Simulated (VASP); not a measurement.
# MgO2 (Pa-3) in VASP: notebook

Runs on MgO2. Level: PBEsol. Tasks: single point, relaxation of the atoms.

Everything below comes from runs of VASP 6.6.1. Logs are shortened: lines on timing, memory, paths and dates and some standing lists are left out, and cuts for length are marked.

## (1) The cell of the first run

The structure is cubic, space group Pa-3 (No. 205). Conventional cell: a = 4.841 Å, b = 4.841 Å, c = 4.841 Å, α = 90.00°, β = 90.00°, γ = 90.00°. Within 3.0 Å of Mg (site symmetry -3) lie 12 O at 2.08 to 2.91 Å. Within 2.0 Å of O (site symmetry 3) lie 1 O at 1.48 Å.

## (2) Single point, PBEsol

INCAR

```
PREC     = Accurate       # precision mode
ENCUT    = 1340           # plane-wave cutoff, eV
EDIFF    = 1E-6           # SCF threshold, eV
ISMEAR   = 0              # smearing method
SIGMA    = 0.02           # smearing width, eV
LREAL    = False          # projectors in reciprocal space
LASPH    = True           # aspherical terms in the spheres
NELM     = 120            # most SCF steps
ALGO     = Normal         # electronic algorithm
ISIF     = 2              # what is computed and relaxed
LWAVE    = False          # write WAVECAR
LCHARG   = False          # write CHGCAR
GGA      = PS             # functional
NBANDS   = 56             # bands
GGA_COMPAT= False
```

KPOINTS

```
Automatic mesh
0
Gamma
  6 6 6
```

POSCAR

```
MgO2
1.0
    4.8408307549      0.0000000000      0.0000000000
    0.0000000000      4.8408307549      0.0000000000
    0.0000000000      0.0000000000      4.8408307549
Mg O
4 8
Direct
    0.0000000000      0.5000000000      0.5000000000
    0.5000000000      0.5000000000      0.0000000000
    0.5000000000      0.0000000000      0.5000000000
    0.0000000000      0.0000000000      0.0000000000
    0.4116319357      0.0883680643      0.9116319357
    0.0883680643      0.9116319357      0.4116319357
    0.9116319357      0.4116319357      0.0883680643
    0.5883680643      0.5883680643      0.5883680643
    0.4116319357      0.4116319357      0.4116319357
    0.0883680643      0.5883680643      0.9116319357
    0.9116319357      0.0883680643      0.5883680643
    0.5883680643      0.9116319357      0.0883680643
```

Potentials or basis: VASP PAW PBE potentials, release 64 (Mg_sv, O_h).

On the command line:

```
> cat potpaw_PBE.64/Mg_sv/POTCAR potpaw_PBE.64/O_h/POTCAR > POTCAR
> mpirun -np 1 vasp_std > vasp.out
```

OUTCAR:

```text
PREC = Accurate
   ENCUT = 1340
   EDIFF = 1E-6
   ISMEAR = 0
   LREAL = False
   LASPH = True
   NELM = 120
   ISIF = 2
   GGA = PS

 ion  position               nearest neighbor table
   1  0.000  0.500  0.500-
   2  0.500  0.500  0.000-
   3  0.500  0.000  0.500-
   4  0.000  0.000  0.000-
   5  0.412  0.088  0.912-  12 1.48
   6  0.088  0.912  0.412-  11 1.48
   7  0.912  0.412  0.088-  10 1.48
   8  0.588  0.588  0.588-   9 1.48
   9  0.412  0.412  0.412-   8 1.48
  10  0.088  0.588  0.912-   7 1.48
  11  0.912  0.088  0.588-   6 1.48
  12  0.588  0.912  0.088-   5 1.48

  LATTYP: Found a simple cubic cell.
 ALAT       =     4.8408307549

  Lattice vectors:

 A1 = (   4.8408307549,   0.0000000000,   0.0000000000)
 A2 = (   0.0000000000,   4.8408307549,   0.0000000000)
 A3 = (   0.0000000000,   0.0000000000,   4.8408307549)

Analysis of symmetry for initial positions (statically):
=====================================================================
 Subroutine PRICEL returns:
 Original cell was already a primitive cell.

 Routine SETGRP: Setting up the symmetry group for a
 simple cubic supercell.

 Subroutine GETGRP returns: Found 24 space group operations
 (whereof  6 operations were pure point group operations)
 out of a pool of 48 trial point group operations.

The static configuration has the point symmetry S_6 .
 The point group associated with its full space group is T_h .

Analysis of symmetry for dynamics (positions and initial velocities):
=====================================================================
 Subroutine PRICEL returns:
 Original cell was already a primitive cell.

 Routine SETGRP: Setting up the symmetry group for a
 simple cubic supercell.

 Subroutine GETGRP returns: Found 24 space group operations
 (whereof  6 operations were pure point group operations)
 out of a pool of 48 trial point group operations.

The dynamic configuration has the point symmetry S_6 .
[... 120 lines left out ...]
   LREAL  =      F    real-space projection
   EDIFFG = 0.1E-04   stopping-criterion for IOM
   NSW    =      0    number of steps for IOM
   IBRION =     -1    ionic relax: 0-MD 1-quasi-New 2-CG
   NFREE  =      0    steps in history (QN), initial steepest desc. (CG)
   ISIF   =      2    stress and relaxation
   ISYM   =      2    0-nonsym 1-usesym 2-fastsym
   POTIM  = 0.5000    time-step for ionic-motion
   TEBEG  =    0.0;   TEEND  =   0.0 temperature during run
   PSTRESS=    0.0 pullay stress
   NELECT =      88.0000    total number of electrons
   NUPDOWN=      -1.0000    fix difference up-down
   EMIN   =  10.00;   EMAX   =-10.00  energy-range for DOS
   EFERMI =   0.00;   METHOD = LEGACY
   ISMEAR =     0;   SIGMA  =   0.02  broadening in eV -4-tet -1-fermi 0-gaus
   EFERMI_NEDOS =   21; number of points for ismear=-14 and -15
   IALGO  =     38    algorithm
   IMIX   =      4    mixing-type and parameters
     AMIX     =   0.40;   BMIX     =  1.00
     AMIX_MAG =   1.60;   BMIX_MAG =  1.00
  volume/ion in A,a.u.               =       9.45        63.79
  Fermi-wavevector in a.u.,A,eV,Ry     =   1.504235  2.842593 30.786233  2.262724
  Thomas-Fermi vector in A             =   2.615242
   LORBIT       =      0    0 simple, 1 ext, 2 COOP (PROOUT), +10 PAW based schemes
   GGA     = PS    functional components
   LHFCALC =     F    Hartree Fock is set to
   AEXX    =    0.0000 exact exchange contribution
   IVDW    =     0    specifies the selected vdW correction
   LEPSILON=     F    determine dielectric tensor
   LRPA    =     F    only Hartree local field effects (RPA)
 non-spin polarized calculation
 Gauss-broadening in eV      SIGMA  =   0.02
  energy-cutoff  :     1340.00
  volume of cell :      113.44
 maximum number of plane-waves:     12712
 NGX is ok and might be reduce to    60

 number of electron      88.0000010 magnetization

 Free energy of the ion-electron system (eV)
  ---------------------------------------------------
  ext. energy  EPLUGINS =         0.00000000
  ---------------------------------------------------
  free energy    TOTEN  =       -69.77640198 eV

  energy without entropy =      -69.77640198  energy(sigma->0) =      -69.77640198

 E-fermi :   3.3654     XC(G=0): -11.2181

 val. band max:        3.2318360031   @ k =   0.0000   0.0000   0.0000
 cond. band min:       7.2094618246   @ k =   0.3333   0.1667   0.1667
 fundamental gap:      3.9776258215
 Fermi energy:         3.3654397994

 k-point     1 :       0.0000    0.0000    0.0000
  band No.  band energies     occupation
      1     -69.1224      2.00000
      2     -69.1207      2.00000
      3     -69.1207      2.00000
      4     -69.1207      2.00000
      5     -36.0931      2.00000
      6     -36.0931      2.00000
[... 1405 lines left out ...]
     55      14.3222      0.00000
     56      14.3222      0.00000

------------------------ aborting loop because EDIFF is reached ----------------------------------------

  FORCE on cell =-STRESS in cart. coord.  units (eV):
  Direction    XX          YY          ZZ          XY          YZ          ZX
  --------------------------------------------------------------------------------------
  -------------------------------------------------------------------------------------
  Total        0.0572732      0.0572732      0.0572732     -0.0000000      0.0000000      0.0000000
  in kB        0.8089144      0.8089144      0.8089144     -0.0000000      0.0000000      0.0000000
  external PRESSURE =       0.8089144 kB  Pullay stress =       0.0000000 kB

 VOLUME and BASIS-vectors are now :
 -----------------------------------------------------------------------------
  energy-cutoff  :     1340.00
  volume of cell :      113.44
      direct lattice vectors                 reciprocal lattice vectors
     4.840830755  0.000000000  0.000000000     0.206576113  0.000000000  0.000000000
     0.000000000  4.840830755  0.000000000     0.000000000  0.206576113  0.000000000
     0.000000000  0.000000000  4.840830755     0.000000000  0.000000000  0.206576113

 POSITION                                       TOTAL-FORCE (eV/Angst)
 -----------------------------------------------------------------------------------
      0.00000      2.42042      2.42042         0.000000     -0.000000      0.000000
      2.42042      2.42042      0.00000         0.000000     -0.000000      0.000000
      2.42042      0.00000      2.42042         0.000000     -0.000000      0.000000
      0.00000      0.00000      0.00000         0.000000     -0.000000      0.000000
      1.99264      0.42777      4.41306        -0.008099      0.008099     -0.008099
      0.42777      4.41306      1.99264         0.008099     -0.008099     -0.008099
      4.41306      1.99264      0.42777        -0.008099     -0.008099      0.008099
      2.84819      2.84819      2.84819         0.008099      0.008099      0.008099
      1.99264      1.99264      1.99264        -0.008099     -0.008099     -0.008099
      0.42777      2.84819      4.41306         0.008099      0.008099     -0.008099
      4.41306      0.42777      2.84819        -0.008099      0.008099      0.008099
      2.84819      4.41306      0.42777         0.008099     -0.008099      0.008099
 -----------------------------------------------------------------------------------
    total drift:                                0.000000      0.000000     -0.000000

  FREE ENERGIE OF THE ION-ELECTRON SYSTEM (eV)
  ---------------------------------------------------
  free  energy   TOTEN  =       -69.7764019801 eV

  energy  without entropy=      -69.7764019801  energy(sigma->0) =      -69.77640198
```

stdout:

```text
POSCAR found type information on POSCAR MgO
 POSCAR found :  2 types and      12 ions
 scaLAPACK will be used
 -----------------------------------------------------------------------------
|                                                                             |
|                                                                             |
|     You enforced a specific xc type in the INCAR file but a different       |
|     I HOPE YOU KNOW WHAT YOU ARE DOING!                                     |
|                                                                             |
 -----------------------------------------------------------------------------

 LDA part: xc-table for (Slater+PW92), standard interpolation
 POSCAR, INCAR and KPOINTS ok, starting setup
 FFT: planning ... GRIDC
 FFT: planning ... GRID_SOFT
 FFT: planning ... GRID
 WAVECAR not read
 entering main loop
```

Run time: 16 min. Hardware: 1 thread of Intel Xeon Platinum 8259CL at 2.50GHz (Skylake/Cascade Lake), shared host; peak memory 0.76 GiB.

What came out:

```yaml
Free_energy: -69.7764 eV
Pressure: 0.1 GPa
Largest_force: 0.014 eV/Å
Band_gap_on_the_k_mesh: 3.98 eV (least direct gap 4.10 eV)
```

Forces in eV/Å, atoms in the order of the input:
```
Mg   0.000  0.000  0.000
Mg   0.000  0.000  0.000
Mg   0.000  0.000  0.000
Mg   0.000  0.000  0.000
O   -0.008  0.008 -0.008
O    0.008 -0.008 -0.008
O   -0.008 -0.008  0.008
O    0.008  0.008  0.008
O   -0.008 -0.008 -0.008
O    0.008  0.008 -0.008
O   -0.008  0.008  0.008
O    0.008 -0.008  0.008
```

Caveat: the PAW data sets were made with another functional, which shifts forces and pressure a little. A k mesh can miss the band edges.

## (3) Relaxation of the atoms, PBEsol (8.89 Å³/atom)

This run uses another cell than the first one, of 8.89 Å³/atom.

INCAR

```
SYSTEM = MgO2
PREC     = Accurate       ! precision mode
ENCUT    = 520            ! plane-wave cutoff, eV
EDIFF    = 1E-6           ! SCF threshold, eV
ISMEAR   = 0              ! smearing method
SIGMA    = 0.02           ! smearing width, eV
LREAL    = .False.        ! projectors in reciprocal space
LASPH    = .True.         ! aspherical terms in the spheres
NELM     = 60             ! most SCF steps
ALGO     = Normal         ! electronic algorithm
ISIF     = 2              ! what is computed and relaxed
LWAVE    = .False.        ! write WAVECAR
LCHARG   = .False.        ! write CHGCAR
GGA      = PS             ! functional
IBRION   = 2              ! ionic algorithm
NSW      = 50             ! ionic steps
EDIFFG   = -0.01          ! ionic threshold
```

KPOINTS

```
Automatic mesh
0
Gamma
  6 6 6
  0 0 0
```

POSCAR

```
MgO2
1.0
    4.7420105592      0.0000000000      0.0000000000
    0.0000000000      4.7420105592      0.0000000000
    0.0000000000      0.0000000000      4.7420105592
Mg O
4 8
Direct
    0.0000000000      0.5000000000      0.5000000000
    0.5000000000      0.5000000000      0.0000000000
    0.5000000000      0.0000000000      0.5000000000
    0.0000000000      0.0000000000      0.0000000000
    0.4110976295      0.0889023705      0.9110976295
    0.0889023705      0.9110976295      0.4110976295
    0.9110976295      0.4110976295      0.0889023705
    0.5889023705      0.5889023705      0.5889023705
    0.4110976295      0.4110976295      0.4110976295
    0.0889023705      0.5889023705      0.9110976295
    0.9110976295      0.0889023705      0.5889023705
    0.5889023705      0.9110976295      0.0889023705
```

Potentials or basis: VASP PAW PBE potentials, release 64 (Mg, O).

On the command line:

```
> cat potpaw_PBE.64/Mg/POTCAR potpaw_PBE.64/O/POTCAR > POTCAR
> mpirun -np 1 vasp_std > vasp.out
```

OUTCAR:

```text
SYSTEM = MgO2
   PREC = Accurate
   ENCUT = 520
   EDIFF = 1E-6
   ISMEAR = 0
   LREAL = .False.
   LASPH = .True.
   NELM = 60
   ISIF = 2
   GGA = PS
   IBRION = 2
   NSW = 50
   EDIFFG = -0.01

 ion  position               nearest neighbor table
   1  0.000  0.500  0.500-   6 2.04   7 2.04   8 2.04   9 2.04  10 2.04  11 2.04   2 3.35   3 3.35
                             4 3.35   2 3.35   4 3.35   3 3.35   4 3.35   4 3.35   2 3.35   3 3.35
   2  0.500  0.500  0.000-   5 2.04   7 2.04   8 2.04   9 2.04  10 2.04  12 2.04   1 3.35   3 3.35
                             4 3.35   1 3.35   3 3.35   3 3.35   4 3.35   3 3.35   1 3.35   4 3.35
   3  0.500  0.000  0.500-   5 2.04   6 2.04   8 2.04   9 2.04  11 2.04  12 2.04   1 3.35   2 3.35
                             4 3.35   2 3.35   4 3.35   1 3.35   2 3.35   2 3.35   1 3.35   4 3.35
   4  0.000  0.000  0.000-   5 2.04   6 2.04   7 2.04  10 2.04  11 2.04  12 2.04   1 3.35   2 3.35
                             3 3.35   1 3.35   3 3.35   1 3.35   2 3.35   1 3.35   2 3.35   3 3.35
   5  0.411  0.089  0.911-  12 1.46   3 2.04   4 2.04   2 2.04
   6  0.089  0.911  0.411-  11 1.46   3 2.04   4 2.04   1 2.04
   7  0.911  0.411  0.089-  10 1.46   2 2.04   4 2.04   1 2.04
   8  0.589  0.589  0.589-   9 1.46   2 2.04   3 2.04   1 2.04
   9  0.411  0.411  0.411-   8 1.46   2 2.04   3 2.04   1 2.04
  10  0.089  0.589  0.911-   7 1.46   2 2.04   4 2.04   1 2.04
  11  0.911  0.089  0.589-   6 1.46   3 2.04   4 2.04   1 2.04
  12  0.589  0.911  0.089-   5 1.46   3 2.04   4 2.04   2 2.04

  LATTYP: Found a simple cubic cell.
[... 199 lines left out ...]
  ---------------------------------------------------
  ext. energy  EPLUGINS =         0.00000000
  ---------------------------------------------------
  free energy    TOTEN  =       -69.58407100 eV

  energy without entropy =      -69.58407100  energy(sigma->0) =      -69.58407100

------------------------ aborting loop because EDIFF is reached ----------------------------------------

  FORCE on cell =-STRESS in cart. coord.  units (eV):
  Direction    XX          YY          ZZ          XY          YZ          ZX
  --------------------------------------------------------------------------------------
  -------------------------------------------------------------------------------------
  Total        6.6983972      6.6983972      6.6983972     -0.0000000     -0.0000000      0.0000000
  in kB      100.6453992    100.6453992    100.6453992     -0.0000000     -0.0000000      0.0000000
  external PRESSURE =     100.6453992 kB  Pullay stress =       0.0000000 kB
[... 79 lines left out ...]
--------------------------------------- Ionic step        3  -------------------------------------------

 number of electron      56.0000019 magnetization

 Free energy of the ion-electron system (eV)
  ---------------------------------------------------
  ext. energy  EPLUGINS =         0.00000000
  ---------------------------------------------------
  free energy    TOTEN  =       -69.59915266 eV

  energy without entropy =      -69.59915266  energy(sigma->0) =      -69.59915266

 E-fermi :   3.4506     XC(G=0): -11.3405

 val. band max:        3.2857594536   @ k =   0.0000   0.0000   0.0000
 cond. band min:       7.3814317166   @ k =   0.3333   0.1667   0.1667
 fundamental gap:      4.0956722630
 Fermi energy:         3.4505995149

 k-point     1 :       0.0000    0.0000    0.0000
  band No.  band energies     occupation
      1     -18.2265      2.00000
      2     -17.3192      2.00000
      3     -17.3192      2.00000
      4     -17.3192      2.00000
      5     -11.4352      2.00000
      6     -11.4352      2.00000
[... 940 lines left out ...]
  FREE ENERGIE OF THE ION-ELECTRON SYSTEM (eV)
  ---------------------------------------------------
  free  energy   TOTEN  =       -69.5991526587 eV

  energy  without entropy=      -69.5991526587  energy(sigma->0) =      -69.59915266

 reached required accuracy - stopping structural energy minimisation
```

CONTCAR:

```text
MgO2
   1.00000000000000
     4.7420105591999997    0.0000000000000000    0.0000000000000000
     0.0000000000000000    4.7420105591999997    0.0000000000000000
     0.0000000000000000    0.0000000000000000    4.7420105591999997
  Mg              O
     4     8
Direct
     0.0000000000000000    0.5000000000000000    0.5000000000000000
     0.5000000000000000    0.5000000000000000    0.0000000000000000
     0.5000000000000000    0.0000000000000000    0.5000000000000000
     0.0000000000000000    0.0000000000000000    0.0000000000000000
     0.4100740424156213    0.0899259575843787    0.9100740424156214
     0.0899259575843787    0.9100740424156214    0.4100740424156213
     0.9100740424156214    0.4100740424156213    0.0899259575843787
     0.5899259575843786    0.5899259575843786    0.5899259575843786
     0.4100740424156213    0.4100740424156213    0.4100740424156213
     0.0899259575843787    0.5899259575843786    0.9100740424156214
     0.9100740424156214    0.0899259575843787    0.5899259575843786
     0.5899259575843786    0.9100740424156214    0.0899259575843787

  0.00000000E+00  0.00000000E+00  0.00000000E+00
  0.00000000E+00  0.00000000E+00  0.00000000E+00
  0.00000000E+00  0.00000000E+00  0.00000000E+00
  0.00000000E+00  0.00000000E+00  0.00000000E+00
  0.00000000E+00  0.00000000E+00  0.00000000E+00
  0.00000000E+00  0.00000000E+00  0.00000000E+00
  0.00000000E+00  0.00000000E+00  0.00000000E+00
  0.00000000E+00  0.00000000E+00  0.00000000E+00
  0.00000000E+00  0.00000000E+00  0.00000000E+00
  0.00000000E+00  0.00000000E+00  0.00000000E+00
  0.00000000E+00  0.00000000E+00  0.00000000E+00
  0.00000000E+00  0.00000000E+00  0.00000000E+00
```

It took 3.4 min on 1 thread of Intel Xeon 8481C, shared host; peak memory 0.24 GiB.

Results:

```
Free energy               : -69.5992 eV
Energy gained by relaxing : 1.3 meV/atom
Ionic steps               : 3
Pressure after relaxing   : 9.3 GPa
Band gap on the k mesh    : 4.10 eV (least direct gap 4.24 eV)
```

Step by step:
```
step  energy change (eV)  largest force (eV/Å)  pressure (GPa)
   1              0.0000                0.4554           10.06
   2              0.0211                0.6500            8.24
   3             -0.0151                0.0001            9.29
```

Final structure:
```
CELL_PARAMETERS angstrom
4.74201 0.00000 0.00000
0.00000 4.74201 0.00000
0.00000 0.00000 4.74201
ATOMIC_POSITIONS crystal
Mg 0.00000 0.50000 0.50000
Mg 0.50000 0.50000 0.00000
Mg 0.50000 0.00000 0.50000
Mg 0.00000 0.00000 0.00000
O 0.41007 0.08993 0.91007
O 0.08993 0.91007 0.41007
O 0.91007 0.41007 0.08993
O 0.58993 0.58993 0.58993
O 0.41007 0.41007 0.41007
O 0.08993 0.58993 0.91007
O 0.91007 0.08993 0.58993
O 0.58993 0.91007 0.08993
```

Caveat: the PAW data sets were made with another functional, which shifts forces and pressure a little. A k mesh can miss the band edges.
